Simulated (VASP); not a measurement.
# As (Fm-3m) in VASP: further runs

As is run at these levels: LDA; tasks: single point, relaxation of cell and atoms.

Everything below comes from runs of VASP 6.6.1. Logs are shortened: lines on timing, memory, paths and dates and some standing lists are left out, and cuts for length are marked.

**1. The cell of the first run**

Symmetry: Fm-3m, No. 225, cubic system. Conventional cell: a = 3.885 Å, b = 3.885 Å, c = 3.885 Å, α = 90.00°, β = 90.00°, γ = 90.00°. Within 3.6 Å of As (site symmetry m-3m) lie 12 As at 2.75 Å.

This isn't the form of As at room conditions, which is rhombohedral.

**2. Single point, LDA (14.66 Å³/atom)**

The input, INCAR:

```
PREC = Accurate
ENCUT = 500
EDIFF = 1E-6
ISMEAR = -1
SIGMA = 0.1
LREAL = F
LASPH = T
NELM = 120
ALGO = Normal
ISIF = 2
LWAVE = F
LCHARG = F
GGA = CA
NBANDS = 8
GGA_COMPAT = F
```

The input, KPOINTS:

```
Automatic mesh
0
Gamma
  17 17 17
```

The input, POSCAR:

```
As
1.0
    0.0000000000      1.9423555950      1.9423555950
    1.9423555950      0.0000000000      1.9423555950
    1.9423555950      1.9423555950      0.0000000000
As
1
Direct
    0.0000000000      0.0000000000      0.0000000000
```

Potentials or basis: VASP PAW LDA potentials, release 64 (As).

On the command line:

```bash
cat potpaw_LDA.64/As/POTCAR > POTCAR
mpirun -np 1 vasp_std > vasp.out
```

OUTCAR:

```text
PREC = Accurate
   ENCUT = 500
   EDIFF = 1E-6
   ISMEAR = -1
   LREAL = F
   LASPH = T
   NELM = 120
   ISIF = 2
   GGA = CA

 ion  position               nearest neighbor table
   1  0.000  0.000  0.000-

  LATTYP: Found a face centered cubic cell.
 ALAT       =     3.8847111900

  Lattice vectors:

 A1 = (   0.0000000000,   1.9423555950,   1.9423555950)
 A2 = (   1.9423555950,   0.0000000000,   1.9423555950)
 A3 = (   1.9423555950,   1.9423555950,   0.0000000000)

Analysis of symmetry for initial positions (statically):
=====================================================================
 Subroutine PRICEL returns:
 Original cell was already a primitive cell.

 Routine SETGRP: Setting up the symmetry group for a
 face centered cubic supercell.

 Subroutine GETGRP returns: Found 48 space group operations
 (whereof 48 operations were pure point group operations)
 out of a pool of 48 trial point group operations.

The static configuration has the point symmetry O_h .

Analysis of symmetry for dynamics (positions and initial velocities):
=====================================================================
 Subroutine PRICEL returns:
 Original cell was already a primitive cell.

 Routine SETGRP: Setting up the symmetry group for a
 face centered cubic supercell.

 Subroutine GETGRP returns: Found 48 space group operations
 (whereof 48 operations were pure point group operations)
 out of a pool of 48 trial point group operations.

The dynamic configuration has the point symmetry O_h .

 Subroutine INISYM returns: Found 48 space group operations
 (whereof 48 operations are pure point group operations),
 and found     1 'primitive' translations

----------------------------------------------------------------------------------------

                                     Primitive cell

  volume of cell :      14.6560

  direct lattice vectors                    reciprocal lattice vectors
     0.000000000  1.942355595  1.942355595    -0.257419394  0.257419394  0.257419394
     1.942355595  0.000000000  1.942355595     0.257419394 -0.257419394  0.257419394
     1.942355595  1.942355595  0.000000000     0.257419394  0.257419394 -0.257419394

  length of vectors
     2.746905625  2.746905625  2.746905625     0.445863469  0.445863469  0.445863469

  position of ions in fractional coordinates (direct lattice)
     0.000000000  0.000000000  0.000000000

[... 75 lines left out ...]
   EDIFF  = 0.1E-05   stopping-criterion for ELM
   LREAL  =      F    real-space projection
   EDIFFG = 0.1E-04   stopping-criterion for IOM
   NSW    =      0    number of steps for IOM
   IBRION =     -1    ionic relax: 0-MD 1-quasi-New 2-CG
   NFREE  =      0    steps in history (QN), initial steepest desc. (CG)
   ISIF   =      2    stress and relaxation
   ISYM   =      2    0-nonsym 1-usesym 2-fastsym
   POTIM  = 0.5000    time-step for ionic-motion
   TEBEG  =    0.0;   TEEND  =   0.0 temperature during run
   PSTRESS=    0.0 pullay stress
   NELECT =       5.0000    total number of electrons
   NUPDOWN=      -1.0000    fix difference up-down
   EMIN   =  10.00;   EMAX   =-10.00  energy-range for DOS
   EFERMI =   0.00;   METHOD = LEGACY
   ISMEAR =    -1;   SIGMA  =   0.10  broadening in eV -4-tet -1-fermi 0-gaus
   EFERMI_NEDOS =   21; number of points for ismear=-14 and -15
   IALGO  =     38    algorithm
   IMIX   =      4    mixing-type and parameters
     AMIX     =   0.40;   BMIX     =  1.00
     AMIX_MAG =   1.60;   BMIX_MAG =  1.00
  volume/ion in A,a.u.               =      14.66        98.90
  Fermi-wavevector in a.u.,A,eV,Ry     =   1.143912  2.161681 17.803707  1.308536
  Thomas-Fermi vector in A             =   2.280606
   LORBIT       =      0    0 simple, 1 ext, 2 COOP (PROOUT), +10 PAW based schemes
   GGA     = CA    functional components
   LHFCALC =     F    Hartree Fock is set to
   AEXX    =    0.0000 exact exchange contribution
   IVDW    =     0    specifies the selected vdW correction
   LEPSILON=     F    determine dielectric tensor
   LRPA    =     F    only Hartree local field effects (RPA)
 non-spin polarized calculation
  energy-cutoff  :      500.00
  volume of cell :       14.66
 maximum number of plane-waves:       380
   NGX =  9   NGY =  9   NGZ =  9

 number of electron       5.0000001 magnetization

 Free energy of the ion-electron system (eV)
  ---------------------------------------------------
  ext. energy  EPLUGINS =         0.00000000
  ---------------------------------------------------
  free energy    TOTEN  =        -4.60239816 eV

  energy without entropy =       -4.58177519  energy(sigma->0) =       -4.59208667

 E-fermi :  10.0301     XC(G=0): -12.0486

 val. band max:       10.0163430504   @ k =  -0.4706   0.3529   0.1176
 cond. band min:      10.0398921880   @ k =  -0.4118   0.3529   0.1765
 fundamental gap:      0.0235491376
 Fermi energy:        10.0300531379

 k-point     1 :       0.0000    0.0000    0.0000
  band No.  band energies     occupation
      1      -7.8582      2.00000
      2      18.0022      0.00000
      3      18.0022      0.00000
      4      18.0022      0.00000
      5      23.5255      0.00000
      6      23.5255      0.00000
      7      23.5255      0.00000
      8      25.6836      0.00000
[... 243 lines left out ...]
 k-point    24 :      -0.1176    0.0588    0.0000
  band No.  band energies     occupation
      1      -7.2133      2.00000
      2      13.9388      0.00000
      3      15.8230      0.00000
      4      17.8852      0.00000
      5      22.7504      0.00000
      6      24.1867      0.00000
      7      25.3336      0.00000
      8      27.1716      0.00000

 [... further k-points ...]

------------------------ aborting loop because EDIFF is reached ----------------------------------------

  FORCE on cell =-STRESS in cart. coord.  units (eV):
  Direction    XX          YY          ZZ          XY          YZ          ZX
  --------------------------------------------------------------------------------------
  -------------------------------------------------------------------------------------
  Total        2.9632907      2.9632907      2.9632907     -0.0000000      0.0000000     -0.0000000
  in kB      323.9430198    323.9430198    323.9430198     -0.0000000      0.0000000     -0.0000000
  external PRESSURE =     323.9430198 kB  Pullay stress =       0.0000000 kB

 VOLUME and BASIS-vectors are now :
 -----------------------------------------------------------------------------
  energy-cutoff  :      500.00
  volume of cell :       14.66
      direct lattice vectors                 reciprocal lattice vectors
     0.000000000  1.942355595  1.942355595    -0.257419394  0.257419394  0.257419394
     1.942355595  0.000000000  1.942355595     0.257419394 -0.257419394  0.257419394
     1.942355595  1.942355595  0.000000000     0.257419394  0.257419394 -0.257419394

 POSITION                                       TOTAL-FORCE (eV/Angst)
 -----------------------------------------------------------------------------------
      0.00000      0.00000      0.00000        -0.000000      0.000000      0.000000
 -----------------------------------------------------------------------------------
    total drift:                                0.000000      0.000000     -0.000000

  FREE ENERGIE OF THE ION-ELECTRON SYSTEM (eV)
  ---------------------------------------------------
  free  energy   TOTEN  =        -4.6023981570 eV

  energy  without entropy=       -4.5817751906  energy(sigma->0) =       -4.59208667
```

OSZICAR:

```text
N       E                     dE             d eps       ncg     rms          rms(c)
DAV:   1     0.115154822773E+01    0.11515E+01   -0.22022E+03  2720   0.466E+02
DAV:   2    -0.457703210279E+01   -0.57286E+01   -0.54887E+01  3720   0.485E+01
DAV:   3    -0.461613353377E+01   -0.39101E-01   -0.38975E-01  3016   0.429E+00
DAV:   4    -0.461614859375E+01   -0.15060E-04   -0.15060E-04  4192   0.973E-02
DAV:   5    -0.461614859569E+01   -0.19426E-08   -0.18773E-08  3080   0.676E-04    0.342E+00
DAV:   6    -0.460737391540E+01    0.87747E-02   -0.68918E-04  3384   0.166E-01    0.202E+00
DAV:   7    -0.460239609282E+01    0.49778E-02   -0.15263E-03  3040   0.245E-01    0.364E-02
DAV:   8    -0.460239789356E+01   -0.18007E-05   -0.17289E-05  4120   0.403E-02    0.124E-02
DAV:   9    -0.460239815703E+01   -0.26347E-06   -0.20982E-07  2560   0.322E-03
   1 F= -.46023982E+01 E0= -.45920867E+01  d E =-.206230E-01
```

It took 10 s on 1 thread of Intel Xeon 8481C, shared host; peak memory 0.13 GiB.

Results:

| Property | Result |
| --- | --- |
| Free energy | -4.6024 eV |
| Pressure | 32.4 GPa |
| Band gap on the k mesh | zero (an odd number of electrons rules out a gap without spin polarisation) |

Caveat: the cell stands under pressure; an odd number of electrons without spin polarisation forces a metal; a magnetic or distorted state may lie lower.

**3. Relaxation of cell and atoms, LDA, target pressure 31 GPa, at which the enthalpy is minimised**

This run uses another cell than the first one, of 14.69 Å³/atom.

The input, INCAR:

```
PREC = Accurate ; ENCUT = 500
EDIFF = 1E-7 ; ISMEAR = -1
SIGMA = 0.1 ; LREAL = F
LASPH = T ; NELM = 120
ALGO = Normal ; ISIF = 3
LWAVE = F ; LCHARG = F
IBRION = 2 ; NSW = 32
EDIFFG = -0.005 ; PSTRESS = 310.0
GGA_COMPAT = F ; NELMIN = 4
```

The input, KPOINTS:

```
regular mesh
0
Gamma
  17 17 17
```

The input, POSCAR:

```
As
1.0
    0.0000000000      1.9436689384      1.9436689384
    1.9436689384      0.0000000000      1.9436689384
    1.9436689384      1.9436689384      0.0000000000
As
1
Direct
    0.0000000000      0.0000000000      0.0000000000
```

Potentials or basis: VASP PAW LDA potentials, release 64 (As).

On the command line:

```bash
cat potpaw_LDA.64/As/POTCAR > POTCAR
mpirun -np 1 vasp_std > vasp.out
```

It took 19 s on 1 thread of Intel Xeon 8481C, shared host; peak memory 0.13 GiB.

It converged, with:

| Property | Result |
| --- | --- |
| Free energy | -4.6216 eV |
| Relaxed volume | 14.75 Å³/atom |
| Relaxed cell | a = 2.753 Å, b = 2.753 Å, c = 2.753 Å, α = 60.00°, β = 60.00°, γ = 60.00° |
| Space group after relaxing (to 0.1 Å) | Fm-3m (No. 225) |
| Energy change on relaxing (the run minimises the enthalpy) | -13.2 meV/atom |
| Ionic steps | 3 |
| Pressure after relaxing | 31.0 GPa |
| Band gap on the k mesh | zero (an odd number of electrons rules out a gap without spin polarisation) |

Step by step:
```tsv
step	energy change (eV)	largest force (eV/Å)	pressure (GPa)	volume (Å³)
1	0.0000	0.0000	31.96	14.69
2	-0.0360	0.0000	29.31	14.87
3	-0.0132	0.0000	31.00	14.75
```

Final structure:
```cif
data_structure
_symmetry_space_group_name_H-M 'P 1'
_symmetry_Int_Tables_number 1
_cell_length_a 2.7530
_cell_length_b 2.7530
_cell_length_c 2.7530
_cell_angle_alpha 60.000
_cell_angle_beta 60.000
_cell_angle_gamma 60.000
_cell_volume 14.75
loop_
_atom_site_label
_atom_site_type_symbol
_atom_site_fract_x
_atom_site_fract_y
_atom_site_fract_z
_atom_site_occupancy
As1 As 0.00000 0.00000 0.00000 1
```

Levels at points of the mesh, in eV from the Fermi level:
```csv
k point,band 1,band 2,band 3,band 4,band 5,band 6
"(0.00, 0.00, 0.00)",-17.81,7.91,7.91,7.91,13.47,13.47
```

Caveat: the cell is relaxed towards a set pressure, so the run minimises the enthalpy, not the energy; an odd number of electrons without spin polarisation forces a metal; a magnetic or distorted state may lie lower.

The gap in the log of VASP goes by the Fermi energy; the results here count the filled bands.